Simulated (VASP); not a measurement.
**ZrC: vibrations by perturbation theory with LDA**

Crystal: ZrC.

```
Zr C
1.0
     3.39148    0.00000    0.00000
    -1.69574    2.93710    0.00000
     0.00000    0.00000    5.29005
Zr C
2 2
Direct
  0.33333 0.66667 0.25000
  0.66667 0.33333 0.75000
  0.00000 0.00000 0.00000
  0.00000 0.00000 0.50000
```

| Quantity | Value |
| --- | --- |
| Program | VASP 6.6.1 |
| Task | vibrations by perturbation theory |
| Functional | LDA |
| Potentials or basis | VASP PAW LDA potentials, release 64 (Zr_sv, C) |
| Cutoff | 520 eV |
| k mesh | 9 × 9 × 5 |
| Occupations | fermi-dirac, width 0.3 eV |
| Spin | no spin polarisation |
| Dipole correction | no |
| Further INCAR settings | ALGO = Normal; EDIFF = 1e-08; NBANDS = 24; IBRION = 8; NSW = 1 |

The highest phonon frequency at Γ is 573 cm⁻¹.

Phonon frequencies in cm⁻¹ (negative: imaginary):
```csv
q point,frequencies
"(0.000, 0.000, 0.000)",0 0 0 198 198 289 341 430 430 545 573 573
```

Run time: 17 min on 1 thread of Intel(R) Xeon(R) Platinum 8375C CPU @ 2.90GHz (Ice Lake) (shared host), peak memory 0.41 GiB.

Caveat: the cell stands under pressure or tension, which shifts response properties; so wide a smearing shifts energies and pressures.
